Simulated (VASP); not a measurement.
Input of a VASP 6.6.1 run:

File INCAR:

```
  PREC = Accurate
  ENCUT = 500
  EDIFF = 1E-6
  ISMEAR = 0
  SIGMA = 0.05
  LREAL = F
  LASPH = T
  NELM = 120
  ALGO = Normal
  ISIF = 2
  LWAVE = F
  LCHARG = T
  LELF = T
  LVHAR = T
  NBANDS = 21
  GGA_COMPAT = F
```

KPOINTS

```
regular mesh
0
Gamma
  4 4 4
```

File POSCAR:

```
CaTlH3
1.0
    4.2314134759      0.0000000000      0.0000000000
    0.0000000000      4.2314134759      0.0000000000
    0.0000000000      0.0000000000      4.2314134759
Tl Ca H
1 1 3
Direct
    0.0000000000      0.0000000000      0.0000000000
    0.5000000000      0.5000000000      0.5000000000
    0.5000000000      0.5000000000      0.0000000000
    0.5000000000      0.0000000000      0.5000000000
    0.0000000000      0.5000000000      0.5000000000
```

Potentials or basis: VASP PAW LDA potentials, release 64 (Tl_d, Ca_sv, H).

Launch:

```sh
$ cat potpaw_LDA.64/Tl_d/POTCAR potpaw_LDA.64/Ca_sv/POTCAR potpaw_LDA.64/H/POTCAR > POTCAR
$ mpirun -np 1 vasp_std > vasp.out
```

Task: Estimate the band gap on the k mesh.

Result: Zero (bands 13 and 14 overlap by 0.15 eV).

Task: Estimate the pressure.

Result: -0.7 GPa.

Caveat: the k points lie up to 0.37 Å⁻¹ apart; spin-orbit coupling is left out, which moves the levels of the heavy elements.

Time and hardware: the LDA single point behind this (5 atoms in its input) took 22 s (wall time) on one MPI rank of Intel Xeon 8481C. The host was shared, so the time is rough.
